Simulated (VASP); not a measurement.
Set up this calculation in VASP 6.6.1, as the native input.

```
Task                   : single point
Functional             : r2SCAN
Potentials or basis    : VASP PAW PBE potentials, release 64 (Cr_pv)
Cutoff                 : 520 eV
k mesh                 : 24 × 24 × 24
Occupations            : gaussian, width 0.1 eV
Spin                   : no spin polarisation
Dipole correction      : no
Further INCAR settings : ALGO = Normal; EDIFF = 1e-06; NBANDS = 12
```

Cr:

```
CELL_PARAMETERS angstrom
2.31915 0.00000 0.00000
0.00000 2.31915 0.00000
0.00000 0.00000 2.31915
ATOMIC_POSITIONS crystal
Cr 0.00000 0.00000 0.00000
```

This isn't the form of Cr at room conditions, which is bcc.

The input as run:

POSCAR

```
Cr
1.0
    2.3191480437      0.0000000000      0.0000000000
    0.0000000000      2.3191480437      0.0000000000
    0.0000000000      0.0000000000      2.3191480437
Cr
1
Direct
    0.0000000000      0.0000000000      0.0000000000
```

INCAR.step1

```
PREC = Accurate
ENCUT = 520
ISMEAR = 0
SIGMA = 0.1
LREAL = F
LASPH = T
NELM = 80
NBANDS = 12
GGA = PE
ALGO = Normal
EDIFF = 1E-4
LWAVE = T
LCHARG = F
```

INCAR.step2

```
PREC = Accurate
ENCUT = 520
EDIFF = 1E-6
ISMEAR = 0
SIGMA = 0.1
LREAL = F
LASPH = T
NELM = 80
ALGO = Normal
ISIF = 2
LWAVE = F
LCHARG = F
METAGGA = R2SCAN
LMIXTAU = T
NBANDS = 12
ISTART = 1
```

KPOINTS

```
regular mesh
0
Gamma
  24 24 24
```

Potentials or basis: VASP PAW PBE potentials, release 64 (Cr_pv).

Run with:

```sh
$ cat potpaw_PBE.64/Cr_pv/POTCAR > POTCAR
$ cp INCAR.step1 INCAR
$ mpirun -np 1 vasp_std > vasp.out
$ cp INCAR.step2 INCAR
$ mpirun -np 1 vasp_std > vasp.out
```

Results of the run:

The pressure is 1.0 GPa and the band gap on the k mesh is zero (bands 6 and 7 overlap by 2.14 eV).

Caveat: the PAW data sets were made with another functional, which shifts forces and pressure a little; the run has no spin polarisation.

It took 5 min on 1 thread of Intel Xeon 8259CL, on a shared host, peak memory 0.18 GiB.
